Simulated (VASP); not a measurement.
# Nb8Si7Pt8 (a cell with a defect) in VASP: further runs

Runs on Nb8Si7Pt8 (a cell with a defect). Level: PBE. Tasks: single point.

Everything below comes from runs of VASP 6.6.1. Logs are shortened: lines on timing, memory, paths and dates and some standing lists are left out, and cuts for length are marked.

### Step 1. The cell of the first run

The cell holds a defect, 23 atoms: a = 6.379 Å, b = 7.595 Å, c = 7.319 Å, α = 90.00°, β = 90.00°, γ = 90.00°.

### Step 2. Single point, PBE

INCAR

```
PREC = Accurate ; ENCUT = 400
EDIFF = 1E-6 ; ISMEAR = 0
SIGMA = 0.1 ; LREAL = F
LASPH = T ; NELM = 120
ALGO = Normal ; ISIF = 2
LWAVE = F ; LCHARG = T
GGA = PE ; LELF = T
LVHAR = T ; NBANDS = 123
GGA_COMPAT = F
```

KPOINTS

```
regular mesh
0
Gamma
  2 2 2
```

POSCAR

```
Nb8Si7Pt8
1.0
    6.3786380000      0.0000000000      0.0000000000
    0.0000000000      7.5954640000      0.0000000000
    0.0000000000      0.0000000000      7.3188670000
Nb Pt Si
8 8 7
Direct
    0.0325003551      0.1288167517      0.1542173126
    0.5565678755      0.4445573042      0.7001970387
    0.4916590344      0.1378133054      0.3296668733
    0.9759972270      0.3563658520      0.8335219099
    0.0322427766      0.5948763631      0.1893355898
    0.4610158156      0.8628099613      0.6745631530
    0.5259629093      0.6087018515      0.3357260079
    0.9789978676      0.8956520629      0.8386712042
    0.0884771953      0.0701226416      0.5386330972
    0.3412480846      0.3799873187      0.0725989419
    0.6133074177      0.1339876010      0.9209246459
    0.8572330018      0.3637731678      0.4351520529
    0.1768810207      0.5819974922      0.5673043382
    0.3366253109      0.8895076061      0.0576514097
    0.6845961473      0.6432451000      0.9610845504
    0.8020411254      0.8702878455      0.4093583064
    0.7249903506      0.1215339840      0.6183756311
    0.7239235084      0.3676458739      0.1245228257
    0.2965002874      0.2641110536      0.6306002008
    0.8222949790      0.6494177314      0.6239762247
    0.7212498969      0.9044430992      0.1135423010
    0.2602919307      0.6305192152      0.8855723160
    0.2292122550      0.8436375974      0.3674581052
```

Potentials or basis: VASP PAW PBE potentials, release 64 (Nb_sv, Pt, Si).

The run is started by

```bash
cat potpaw_PBE.64/Nb_sv/POTCAR potpaw_PBE.64/Pt/POTCAR potpaw_PBE.64/Si/POTCAR > POTCAR
mpirun -np 1 vasp_std > vasp.out
```

OUTCAR:

```text
PREC = Accurate
   ENCUT = 400
   EDIFF = 1E-6
   ISMEAR = 0
   LREAL = F
   LASPH = T
   NELM = 120
   ISIF = 2
   GGA = PE

 ion  position               nearest neighbor table
   1  0.033  0.129  0.154-  21 2.63  18 2.69  14 2.75  10 2.81   9 2.87   8 2.93   4 2.94  12 2.94
                            23 2.95  16 3.08  11 3.17
   2  0.557  0.445  0.700-  19 2.21  20 2.37  15 2.57  22 2.72  17 2.74  12 2.80  13 2.81  11 2.88
                             4 2.93   7 2.95  10 3.09
   3  0.492  0.138  0.330-  17 2.59  19 2.71  18 2.74  21 2.79  10 2.80  23 2.81  16 2.90  14 2.92
                            12 3.00   9 3.04  11 3.09
   4  0.976  0.356  0.834-  19 2.62  18 2.67  22 2.79  17 2.87  20 2.88  13 2.89  10 2.92   2 2.93
                            11 2.94   1 2.94  15 3.01  12 3.01   9 3.15
   5  0.032  0.595  0.189-  23 2.62  18 2.66  22 2.67  10 2.70  12 2.75  15 2.80  13 2.92  16 3.02
                            14 3.12
   6  0.461  0.863  0.675-  17 2.62  22 2.67  23 2.69  20 2.84  11 2.90  13 2.91  16 2.92  14 2.92
                             9 3.02  15 3.04
   7  0.526  0.609  0.336-  23 2.61  18 2.71  16 2.71  13 2.81  10 2.85  20 2.85  12 2.91  15 2.93
                             2 2.95  21 3.04  14 3.19
   8  0.979  0.896  0.839-  21 2.60  20 2.64   9 2.66  22 2.72  14 2.79  15 2.83  17 2.86   1 2.93
                            11 3.01
   9  0.088  0.070  0.539-  19 2.09  23 2.31  17 2.42  16 2.56   8 2.66  12 2.78   1 2.87   6 3.02
                             3 3.04   4 3.15
  10  0.341  0.380  0.073-  22 2.40  18 2.47   5 2.70  11 2.78   3 2.80   1 2.81   7 2.85   4 2.92
                            15 3.08   2 3.09
  11  0.613  0.134  0.921-  17 2.33  21 2.35  18 2.42  14 2.75  10 2.78   2 2.88   6 2.90   4 2.94
                             8 3.01   3 3.09  19 3.09   1 3.17
  12  0.857  0.364  0.435-  18 2.43  17 2.43  20 2.58   5 2.75   9 2.78   2 2.80  13 2.80   7 2.91
                             1 2.94   3 3.00   4 3.01  19 3.24
  13  0.177  0.582  0.567-  20 2.36  22 2.42  23 2.49  19 2.57  12 2.80   7 2.81   2 2.81   4 2.89
[... 17 lines left out ...]
  22  0.260  0.631  0.886-  14 2.39  10 2.40  13 2.42   5 2.67   6 2.67   8 2.72   2 2.72  15 2.76
                             4 2.79
  23  0.229  0.844  0.367-   9 2.31  14 2.39  13 2.49   7 2.61   5 2.62   6 2.69  16 2.75   3 2.81
                             1 2.95

  LATTYP: Found a simple orthorhombic cell.
 ALAT       =     6.3786380000
 B/A-ratio  =     1.1474027841
 C/A-ratio  =     1.1907658030

  Lattice vectors:

 A1 = (  -6.3786380000,   0.0000000000,   0.0000000000)
 A2 = (   0.0000000000,   0.0000000000,   7.3188670000)
 A3 = (   0.0000000000,   7.5954640000,   0.0000000000)

Analysis of symmetry for initial positions (statically):
=====================================================================
 Subroutine PRICEL returns:
 Original cell was already a primitive cell.

 Routine SETGRP: Setting up the symmetry group for a
 simple orthorhombic supercell.

 Subroutine GETGRP returns: Found  1 space group operations
 (whereof  1 operations were pure point group operations)
[... 157 lines left out ...]
   EFERMI_NEDOS =   21; number of points for ismear=-14 and -15
   IALGO  =     38    algorithm
   IMIX   =      4    mixing-type and parameters
     AMIX     =   0.40;   BMIX     =  1.00
     AMIX_MAG =   1.60;   BMIX_MAG =  1.00
  volume/ion in A,a.u.               =      15.42       104.04
  Fermi-wavevector in a.u.,A,eV,Ry     =   1.379150  2.606215 25.879015  1.902054
  Thomas-Fermi vector in A             =   2.504146
   LORBIT       =      0    0 simple, 1 ext, 2 COOP (PROOUT), +10 PAW based schemes
   GGA     = PE    functional components
   LHFCALC =     F    Hartree Fock is set to
   AEXX    =    0.0000 exact exchange contribution
   IVDW    =     0    specifies the selected vdW correction
   LEPSILON=     F    determine dielectric tensor
   LRPA    =     F    only Hartree local field effects (RPA)
 non-spin polarized calculation
 Gauss-broadening in eV      SIGMA  =   0.10
  energy-cutoff  :      400.00
  volume of cell :      354.59
 maximum number of plane-waves:      6472
 NGX is ok and might be reduce to    42
   NGX = 21   NGY = 25   NGZ = 23

 number of electron     212.0000004 magnetization

 Free energy of the ion-electron system (eV)
  ---------------------------------------------------
  ext. energy  EPLUGINS =         0.00000000
  ---------------------------------------------------
  free energy    TOTEN  =      -179.52042737 eV

  energy without entropy =     -179.45920552  energy(sigma->0) =     -179.48981645

 E-fermi :  11.7141     XC(G=0): -12.5556

 val. band max:       11.6697274066   @ k =   0.5000   0.5000   0.0000
 cond. band min:      11.7313832160   @ k =   0.5000   0.5000   0.5000
 fundamental gap:      0.0616558094
 Fermi energy:        11.7140587778

 k-point     1 :       0.0000    0.0000    0.0000
  band No.  band energies     occupation
      1     -43.6250      2.00000
      2     -43.5386      2.00000
      3     -43.5177      2.00000
      4     -43.5083      2.00000
      5     -43.4937      2.00000
      6     -43.4200      2.00000
[... 957 lines left out ...]
    117      13.1170      0.00000
    118      13.1983      0.00000
 [bands above 118 left out]

------------------------ aborting loop because EDIFF is reached ----------------------------------------

  FORCE on cell =-STRESS in cart. coord.  units (eV):
  Direction    XX          YY          ZZ          XY          YZ          ZX
  --------------------------------------------------------------------------------------
  -------------------------------------------------------------------------------------
  Total       30.8804987     31.2612740     22.8150863     14.3391896      5.8774217      5.1530151
  in kB      139.5303769    141.2508709    103.0876353     64.7901624     26.5565294     23.2833720
  external PRESSURE =     127.9562944 kB  Pullay stress =       0.0000000 kB

 VOLUME and BASIS-vectors are now :
 -----------------------------------------------------------------------------
  energy-cutoff  :      400.00
  volume of cell :      354.59
      direct lattice vectors                 reciprocal lattice vectors
     6.378638000  0.000000000  0.000000000     0.156773280  0.000000000  0.000000000
     0.000000000  7.595464000  0.000000000     0.000000000  0.131657526  0.000000000
     0.000000000  0.000000000  7.318867000     0.000000000  0.000000000  0.136633170

 POSITION                                       TOTAL-FORCE (eV/Angst)
 -----------------------------------------------------------------------------------
      0.20731      0.97842      1.12870         0.003244      0.001433      0.015252
      3.55015      3.37662      5.12465        -0.003249     -0.001179      0.014296
      3.13611      1.04676      2.41279        -0.015386      0.000656     -0.008708
      6.22553      2.70676      6.10044         0.007915     -0.003596      0.004994
      0.20567      4.51836      1.38572         0.007224     -0.002842      0.002212
      2.94065      6.55344      4.93704         0.005623      0.007088      0.002115
[... 15 lines left out ...]
      1.66031      4.78909      6.48139         0.002702     -0.000365      0.000985
      1.46206      6.40782      2.68938        -0.002923     -0.002803     -0.000820
 -----------------------------------------------------------------------------------
    total drift:                               -0.000623      0.000076      0.000373

  FREE ENERGIE OF THE ION-ELECTRON SYSTEM (eV)
  ---------------------------------------------------
  free  energy   TOTEN  =      -179.5204273709 eV

  energy  without entropy=     -179.4592055240  energy(sigma->0) =     -179.48981645
```

stdout:

```text
POSCAR found type information on POSCAR NbPtSi
 POSCAR found :  3 types and      23 ions
 scaLAPACK will be used
 -----------------------------------------------------------------------------
|                                                                             |
|                                                                             |
|     You have a (more or less) 'large supercell' and for larger cells it     |
|     might be more efficient to use real-space projection operators.         |
|     Therefore, try LREAL= Auto in the INCAR file.                           |
|     Mind: For very accurate calculation, you might also keep the            |
|     reciprocal projection scheme (i.e. LREAL=.FALSE.).                      |
|                                                                             |
 -----------------------------------------------------------------------------

 LDA part: xc-table for (Slater+PW92), standard interpolation
 POSCAR, INCAR and KPOINTS ok, starting setup
 FFT: planning ... GRIDC
 FFT: planning ... GRID_SOFT
 FFT: planning ... GRID
 WAVECAR not read
 entering main loop
```

It took 11 min on 1 thread of Oxide Virtual Turin-like, shared host; peak memory 0.37 GiB.

What came out:

```
Free energy            : -179.5204 eV
Pressure               : 12.8 GPa
Largest force          : 0.045 eV/Å
Band gap on the k mesh : zero (bands 106 and 107 overlap by 0.17 eV)
```

Forces on the atoms (eV/Å):
```
Nb   0.003  0.001  0.015
Nb  -0.003 -0.001  0.014
Nb  -0.015  0.001 -0.009
Nb   0.008 -0.004  0.005
Nb   0.007 -0.003  0.002
Nb   0.006  0.007  0.002
Nb  -0.004 -0.005  0.000
Nb  -0.005  0.011  0.000
Pt  -0.037 -0.024 -0.008
Pt  -0.008 -0.010  0.002
Pt  -0.004  0.004 -0.005
Pt   0.006  0.005 -0.004
Pt   0.011 -0.004 -0.008
Pt  -0.003  0.011 -0.004
Pt   0.008 -0.001 -0.009
Pt   0.015  0.010  0.005
Si  -0.003  0.002  0.000
Si   0.001  0.001 -0.001
Si   0.021  0.006 -0.002
Si  -0.005 -0.004  0.009
Si   0.003  0.000 -0.005
Si   0.003  0.000  0.001
Si  -0.003 -0.003 -0.001
```

Levels at points of the mesh, in eV from the Fermi level:
```csv
k point,band 102,band 103,band 104,band 105,band 106,band 107,band 108,band 109,band 110,band 111
"(0.00, 0.00, 0.00)",-0.58,-0.50,-0.29,-0.13,0.10,0.28,0.34,0.50,0.58,0.79
"(0.50, 0.00, 0.00)",-0.74,-0.57,-0.39,-0.27,-0.06,0.08,0.18,0.36,0.43,0.72
"(0.00, 0.50, 0.00)",-0.68,-0.55,-0.17,-0.14,0.07,0.08,0.27,0.44,0.48,0.57
"(0.50, 0.50, 0.00)",-0.72,-0.59,-0.52,-0.36,-0.29,-0.04,0.14,0.25,0.37,0.77
"(0.00, 0.00, 0.50)",-0.69,-0.54,-0.47,-0.18,0.05,0.12,0.31,0.45,0.51,0.60
"(0.50, 0.00, 0.50)",-0.68,-0.62,-0.47,-0.28,-0.16,-0.07,0.05,0.22,0.38,0.55
"(0.00, 0.50, 0.50)",-0.68,-0.60,-0.51,-0.33,-0.28,0.07,0.26,0.29,0.53,0.54
"(0.50, 0.50, 0.50)",-0.39,-0.36,-0.34,-0.27,-0.19,0.02,0.08,0.21,0.40,0.69
```

Caveat: the k points lie up to 0.49 Å⁻¹ apart; spin-orbit coupling is left out, which moves the levels of the heavy elements.

(Continued in part 2 of 2.)

The gap in the log of VASP goes by the Fermi energy; the results here count the filled bands.